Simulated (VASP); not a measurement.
# PbS (Pnma) in VASP: further runs

PbS is run at these levels: PBE+D3(BJ), PBE+D4, r2SCANh; tasks: single point.

All numbers are computed with VASP 6.6.1; they aren't measurements. Logs are shortened: lines on timing, memory, paths and dates and some standing lists are left out, and cuts for length are marked.

## 1. The cell of the first run

The typed cell holds 8 atoms: a = 8.388 Å, b = 4.194 Å, c = 5.949 Å, α = 90.00°, β = 90.00°, γ = 90.00°.

## 2. Single point, PBE+D3(BJ)

Input file INCAR:

```
SYSTEM = PbS
PREC = Accurate
ENCUT = 520
EDIFF = 1E-7
ISMEAR = -1
SIGMA = 0.02
LREAL = .False.
LASPH = .True.
NELM = 100
ALGO = Normal
ISIF = 2
LWAVE = .False.
LCHARG = .False.
GGA = PE
IVDW = 12
NBANDS = 50
```

Input file KPOINTS:

```
Automatic mesh
0
Gamma
  4 6 4
  0 0 0
```

Input file POSCAR:

```
PbS
1.0
    8.3878011539      0.0000000000      0.0000000000
    0.0000000000      4.1936652295      0.0000000000
    0.0000000000      0.0000000000      5.9493027246
Pb S
4 4
Direct
    0.1247782390      0.7500000000      0.7502271589
    0.6247782390      0.7500000000      0.7497728411
    0.8752217610      0.2500000000      0.2497728411
    0.3752217610      0.2500000000      0.2502271589
    0.8753805539      0.2500000000      0.7503058009
    0.3753805539      0.2500000000      0.7496941991
    0.1246194461      0.7500000000      0.2496941991
    0.6246194461      0.7500000000      0.2503058009
```

Potentials or basis: VASP PAW PBE potentials, release 64 (Pb_d, S).

Run with:

```console
cat potpaw_PBE.64/Pb_d/POTCAR potpaw_PBE.64/S/POTCAR > POTCAR
mpirun -np 1 vasp_std > vasp.out
```

OUTCAR:

```text
SYSTEM = PbS
   PREC = Accurate
   ENCUT = 520
   EDIFF = 1E-7
   ISMEAR = -1
   LREAL = .False.
   LASPH = .True.
   NELM = 100
   ISIF = 2
   GGA = PE
   IVDW = 12
 IVDW          = 12

 ion  position               nearest neighbor table
   1  0.125  0.750  0.750-   5 2.96   5 2.96   6 2.97   6 2.97   7 2.97   7 2.98
   2  0.625  0.750  0.750-   6 2.96   6 2.96   5 2.97   5 2.97   8 2.97   8 2.98
   3  0.875  0.250  0.250-   7 2.96   7 2.96   8 2.97   8 2.97   5 2.97   5 2.98
   4  0.375  0.250  0.250-   8 2.96   8 2.96   7 2.97   7 2.97   6 2.97   6 2.98
   5  0.875  0.250  0.750-   1 2.96   1 2.96   2 2.97   2 2.97   3 2.97   3 2.98
   6  0.375  0.250  0.750-   2 2.96   2 2.96   1 2.97   1 2.97   4 2.97   4 2.98
   7  0.125  0.750  0.250-   3 2.96   3 2.96   4 2.97   4 2.97   1 2.97   1 2.98
   8  0.625  0.750  0.250-   4 2.96   4 2.96   3 2.97   3 2.97   2 2.97   2 2.98

  LATTYP: Found a simple orthorhombic cell.
 ALAT       =     4.1936652295
 B/A-ratio  =     1.4186403537
 C/A-ratio  =     2.0001122395

  Lattice vectors:

 A1 = (   0.0000000000,   4.1936652295,   0.0000000000)
 A2 = (   0.0000000000,   0.0000000000,   5.9493027246)
 A3 = (   8.3878011539,   0.0000000000,   0.0000000000)

Analysis of symmetry for initial positions (statically):
=====================================================================
 Subroutine PRICEL returns:
 Original cell was already a primitive cell.

 Routine SETGRP: Setting up the symmetry group for a
 simple orthorhombic supercell.

 Subroutine GETGRP returns: Found  8 space group operations
 (whereof  2 operations were pure point group operations)
 out of a pool of  8 trial point group operations.

The static configuration has the point symmetry S_2 .
 The point group associated with its full space group is D_2h.

Analysis of symmetry for dynamics (positions and initial velocities):
=====================================================================
 Subroutine PRICEL returns:
 Original cell was already a primitive cell.

 Routine SETGRP: Setting up the symmetry group for a
 simple orthorhombic supercell.

 Subroutine GETGRP returns: Found  8 space group operations
 (whereof  2 operations were pure point group operations)
 out of a pool of  8 trial point group operations.

The dynamic configuration has the point symmetry S_2 .
 The point group associated with its full space group is D_2h.

 Subroutine INISYM returns: Found  8 space group operations
 (whereof  2 operations are pure point group operations),
 and found     1 'primitive' translations

[... 113 lines left out ...]
   ISYM   =      2    0-nonsym 1-usesym 2-fastsym
   POTIM  = 0.5000    time-step for ionic-motion
   TEBEG  =    0.0;   TEEND  =   0.0 temperature during run
   PSTRESS=    0.0 pullay stress
   NELECT =      80.0000    total number of electrons
   NUPDOWN=      -1.0000    fix difference up-down
   EMIN   =  10.00;   EMAX   =-10.00  energy-range for DOS
   EFERMI =   0.00;   METHOD = LEGACY
   ISMEAR =    -1;   SIGMA  =   0.02  broadening in eV -4-tet -1-fermi 0-gaus
   EFERMI_NEDOS =   21; number of points for ismear=-14 and -15
   IALGO  =     38    algorithm
   IMIX   =      4    mixing-type and parameters
     AMIX     =   0.40;   BMIX     =  1.00
     AMIX_MAG =   1.60;   BMIX_MAG =  1.00
  volume/ion in A,a.u.               =      26.16       176.53
  Fermi-wavevector in a.u.,A,eV,Ry     =   1.188143  2.245265 19.207135  1.411685
  Thomas-Fermi vector in A             =   2.324279
   LORBIT       =      0    0 simple, 1 ext, 2 COOP (PROOUT), +10 PAW based schemes
   GGA     = PE    functional components
   LHFCALC =     F    Hartree Fock is set to
   AEXX    =    0.0000 exact exchange contribution
   IVDW    =    12    specifies the selected vdW correction
   LEPSILON=     F    determine dielectric tensor
   LRPA    =     F    only Hartree local field effects (RPA)
 non-spin polarized calculation
  energy-cutoff  :      520.00
  volume of cell :      209.27
 maximum number of plane-waves:      5668
 NGX is ok and might be reduce to    64

 number of electron      79.9999987 magnetization

 Free energy of the ion-electron system (eV)
  ---------------------------------------------------
  ext. energy  EPLUGINS =         0.00000000
  ---------------------------------------------------
  free energy    TOTEN  =       -35.00704091 eV

  energy without entropy =      -35.00703788  energy(sigma->0) =      -35.00703939

 E-fermi :   5.9714     XC(G=0):  -9.6685

 val. band max:        5.7845457276   @ k =   0.0000   0.5000   0.5000
 cond. band min:       6.1579554821   @ k =   0.0000   0.5000   0.5000
 fundamental gap:      0.3734097545
 Fermi energy:         5.9713722709

 k-point     1 :       0.0000    0.0000    0.0000
  band No.  band energies     occupation
      1     -11.1697      2.00000
      2     -11.0661      2.00000
      3     -11.0649      2.00000
      4     -11.0560      2.00000
      5     -11.0339      2.00000
      6     -11.0334      2.00000
[... 1261 lines left out ...]
     49      10.0844      0.00000
     50      10.0844      0.00000

 [... further k-points ...]

------------------------ aborting loop because EDIFF is reached ----------------------------------------

 Edisp (eV)   -2.76972

 E8    (eV) :    -1.2472

  FORCE on cell =-STRESS in cart. coord.  units (eV):
  Direction    XX          YY          ZZ          XY          YZ          ZX
  --------------------------------------------------------------------------------------
  -------------------------------------------------------------------------------------
  Total      -0.14594    -0.14210    -0.11762     0.00000     0.00000     0.00000
  in kB      -1.11733    -1.08793    -0.90048     0.00000     0.00000     0.00000
  external pressure =       -1.04 kB  Pullay stress =        0.00 kB

 VOLUME and BASIS-vectors are now :
 -----------------------------------------------------------------------------
  energy-cutoff  :      520.00
  volume of cell :      209.27
      direct lattice vectors                 reciprocal lattice vectors
     8.387801154  0.000000000  0.000000000     0.119220757  0.000000000  0.000000000
     0.000000000  4.193665229  0.000000000     0.000000000  0.238454895  0.000000000
     0.000000000  0.000000000  5.949302725     0.000000000  0.000000000  0.168086925

 POSITION                                       TOTAL-FORCE (eV/Angst)
 -----------------------------------------------------------------------------------
      1.04662      3.14525      4.46333         0.003990      0.000000     -0.003544
      5.24052      3.14525      4.46063         0.003990     -0.000000      0.003544
      7.34119      1.04842      1.48597        -0.003990      0.000000      0.003544
      3.14729      1.04842      1.48868        -0.003990      0.000000     -0.003544
      7.34252      1.04842      4.46380        -0.003977      0.000000     -0.003610
      3.14862      1.04842      4.46016        -0.003977     -0.000000      0.003610
      1.04528      3.14525      1.48551         0.003977      0.000000      0.003610
      5.23918      3.14525      1.48914         0.003977      0.000000     -0.003610
 -----------------------------------------------------------------------------------
    total drift:                                0.000000     -0.000000      0.000000

  FREE ENERGIE OF THE ION-ELECTRON SYSTEM (eV)
  ---------------------------------------------------
  free  energy   TOTEN  =       -37.7767623842 eV

  energy  without entropy=      -37.7767593621  energy(sigma->0) =      -37.77676087
```

It took 2.7 min on 1 thread of Intel Xeon 6975P-C (Granite Rapids), shared host; peak memory 0.48 GiB.

Results:

```yaml
Free_energy: -37.7768 eV
Pressure: -0.1 GPa
Largest_force: 0.005 eV/Å
Band_gap_on_the_k_mesh: 0.37 eV
Dispersion_energy_per_atom: -0.346 eV
```

Forces in eV/Å, atoms in the order of the input:
```
Pb   0.004  0.000 -0.004
Pb   0.004  0.000  0.004
Pb  -0.004  0.000  0.004
Pb  -0.004  0.000 -0.004
S   -0.004  0.000 -0.004
S   -0.004  0.000  0.004
S    0.004  0.000  0.004
S    0.004  0.000 -0.004
```

Caveat: spin-orbit coupling is left out, which moves the levels of the heavy elements. A k mesh can miss the band edges.

## 3. Single point, PBE+D4

Input file INCAR:

```
  ALGO = Normal
  EDIFF = 1E-6
  ENCUT = 520
  GGA = PE
  ISIF = 2
  ISMEAR = -1
  IVDW = 13
  LASPH = True
  LCHARG = False
  LREAL = False
  LWAVE = False
  NBANDS = 50
  NELM = 60
  PREC = Accurate
  SIGMA = 0.02
```

Input file KPOINTS:

```
k-points
0
Gamma
  4 6 4
```

Input file POSCAR:

```
PbS
1.0
    8.3896778437      0.0000000000      0.0000000000
    0.0000000000      4.1949712841      0.0000000000
    0.0000000000      0.0000000000      5.9525105649
Pb S
4 4
Direct
    0.1248781197      0.7500000000      0.7501159385
    0.6248781197      0.7500000000      0.7498840615
    0.8751218803      0.2500000000      0.2498840615
    0.3751218803      0.2500000000      0.2501159385
    0.8753165294      0.2500000000      0.7502013494
    0.3753165294      0.2500000000      0.7497986506
    0.1246834706      0.7500000000      0.2497986506
    0.6246834706      0.7500000000      0.2502013494
```

Potentials or basis: VASP PAW PBE potentials, release 64 (Pb_d, S).

Run with:

```console
cat potpaw_PBE.64/Pb_d/POTCAR potpaw_PBE.64/S/POTCAR > POTCAR
mpirun -np 1 vasp_std > vasp.out
```

Wall time 2.5 min (1 thread of Intel Xeon 6975P-C (Granite Rapids), shared host); peak memory 0.47 GiB.

Results (log left out):

```yaml
Free_energy: -38.0271 eV
Pressure: -0.1 GPa
Largest_force: 0.004 eV/Å
Band_gap_on_the_k_mesh: 0.38 eV
Dispersion_energy_per_atom: -0.377 eV
```

Forces on the atoms (eV/Å):
```
Pb   0.002  0.000 -0.002
Pb   0.002  0.000  0.002
Pb  -0.002  0.000  0.002
Pb  -0.002  0.000 -0.002
S   -0.003  0.000 -0.002
S   -0.003  0.000  0.002
S    0.003  0.000  0.002
S    0.003  0.000 -0.002
```

Levels at points of the mesh, in eV from the valence-band top:
```
           k point  band 38  band 39  band 40  band 41  band 42  band 43
(0.00, 0.00, 0.00)    -1.87    -0.78    -0.78     1.44     1.44     2.44
(0.50, 0.00, 0.00)    -1.85    -1.20    -1.20     2.69     2.69     3.34
(0.00, 0.50, 0.00)    -1.88    -0.78    -0.78     1.44     1.44     2.45
(0.50, 0.50, 0.00)    -2.20    -2.20    -2.20     3.43     3.43     3.43
(0.00, 0.00, 0.50)    -1.73     0.00     0.00     0.38     0.38     1.96
(0.50, 0.00, 0.50)    -1.10    -1.09    -1.09     1.60     1.60     1.61
(0.00, 0.50, 0.50)    -1.03     0.00     0.00     0.38     0.38     1.96
(0.50, 0.50, 0.50)    -1.00    -1.00    -1.00     1.55     1.55     1.55
```

Caveat: spin-orbit coupling is left out, which moves the levels of the heavy elements. A k mesh can miss the band edges.

## 4. Single point, r2SCANh

This run uses another cell than the first one, of 26.24 Å³/atom.

Input file POSCAR:

```
PbS
1.0
    8.3969062019      0.0000000000      0.0000000000
    0.0000000000      4.1985378032      0.0000000000
    0.0000000000      0.0000000000      5.9549033781
Pb S
4 4
Direct
    0.1248374606      0.7500000000      0.7501601666
    0.6248374606      0.7500000000      0.7498398334
    0.8751625394      0.2500000000      0.2498398334
    0.3751625394      0.2500000000      0.2501601666
    0.8753330558      0.2500000000      0.7502173291
    0.3753330558      0.2500000000      0.7497826709
    0.1246669442      0.7500000000      0.2497826709
    0.6246669442      0.7500000000      0.2502173291
```

Input file INCAR.step1:

```
SYSTEM = PbS
  ALGO = Normal
  EDIFF = 1E-5
  ENCUT = 520
  GGA = PE
  ISIF = 2
  ISMEAR = 0
  KPAR = 8
  LASPH = .TRUE.
  LREAL = .FALSE.
  LWAVE = .TRUE.
  NBANDS = 50
  NELM = 100
  PREC = Accurate
  SIGMA = 0.01
```

Input file INCAR.step2:

```
SYSTEM = PbS
  AEXX = 0.1
  ALGO = Normal
  EDIFF = 1E-7
  ENCUT = 520
  ISIF = 2
  ISMEAR = 0
  ISTART = 1
  KPAR = 8
  LASPH = .TRUE.
  LCHARG = .TRUE.
  LHFCALC = .TRUE.
  LMIXTAU = .TRUE.
  LREAL = .FALSE.
  LVHAR = .TRUE.
  LWAVE = .FALSE.
  METAGGA = R2SCAN
  NBANDS = 50
  NELM = 100
  PREC = Accurate
  PRECFOCK = Fast
  SIGMA = 0.01
```

Input file KPOINTS:

```
k-points
0
G
  2 4 4
  0 0 0
```

Run with:

```console
cat potpaw_PBE.64/Pb_d/POTCAR potpaw_PBE.64/S/POTCAR > POTCAR
cp INCAR.step1 INCAR
mpirun -np 8 vasp_std > vasp.out
cp INCAR.step2 INCAR
mpirun -np 8 vasp_std > vasp.out
```

Run time: 20 min. Hardware: 8 MPI ranks of Intel Xeon 6975P-C (Granite Rapids), shared host; peak memory 0.56 GiB.

It converged, with:

```
Free energy            : -244.4510 eV
Pressure               : 0.8 GPa
Band gap on the k mesh : 1.04 eV
```

Stress tensor (GPa, compression positive):
```
0.95 0.00 0.00
0.00 0.95 0.00
0.00 0.00 0.49
```

Levels at points of the mesh, in eV from the valence-band top:
```csv
k point,band 38,band 39,band 40,band 41,band 42,band 43
"(0.00, 0.00, 0.00)",-2.14,-0.84,-0.84,2.12,2.12,3.12
"(0.50, 0.00, 0.00)",-2.12,-1.32,-1.32,3.43,3.43,4.10
"(0.00, 0.50, 0.00)",-2.14,-0.84,-0.84,2.12,2.12,3.13
"(0.50, 0.50, 0.00)",-2.42,-2.42,-2.42,4.22,4.22,4.22
"(0.00, 0.00, 0.50)",-1.89,0.00,0.00,1.04,1.04,2.62
"(0.50, 0.00, 0.50)",-1.17,-1.16,-1.16,2.28,2.28,2.29
"(0.00, 0.50, 0.50)",-1.19,0.00,0.00,1.04,1.04,2.62
"(0.50, 0.50, 0.50)",-1.12,-1.12,-1.12,2.24,2.24,2.24
```

Caveat: the PAW data sets were made with another functional, which shifts forces and pressure a little; spin-orbit coupling is left out, which moves the levels of the heavy elements. A k mesh can miss the band edges.

## 5. The runs side by side

| level | cell | k mesh | smearing | grid for exact exchange (PRECFOCK) | share of exact exchange | gap on the mesh (eV) | pressure (GPa) |
| --- | --- | --- | --- | --- | --- | --- | --- |
| PBE+D3(BJ) | a = 8.388, b = 4.194, c = 5.949 Å, 8 atoms, atomic positions A | 4 × 6 × 4 | fermi-dirac 0.02 eV | - | - | 0.37 | -0.1 |
| PBE+D4 | a = 8.390, b = 4.195, c = 5.953 Å, 8 atoms, atomic positions B | 4 × 6 × 4 | fermi-dirac 0.02 eV | - | - | 0.38 | -0.1 |
| r2SCANh | a = 8.397, b = 4.199, c = 5.955 Å, 8 atoms, atomic positions C | 2 × 4 × 4 | gaussian 0.01 eV | Fast | 0.1 | 1.04 | 0.8 |

Alike in all rows: task single point; potentials or basis VASP PAW PBE potentials, release 64 (Pb_d, S); no spin polarisation; cutoff (eV) 520.

Caveats: spin-orbit coupling is left out, which moves the levels of the heavy elements; the PAW data sets were made with another functional, which shifts forces and pressure a little (at least some runs).

Absolute energies hang on the potentials; compare differences alone.
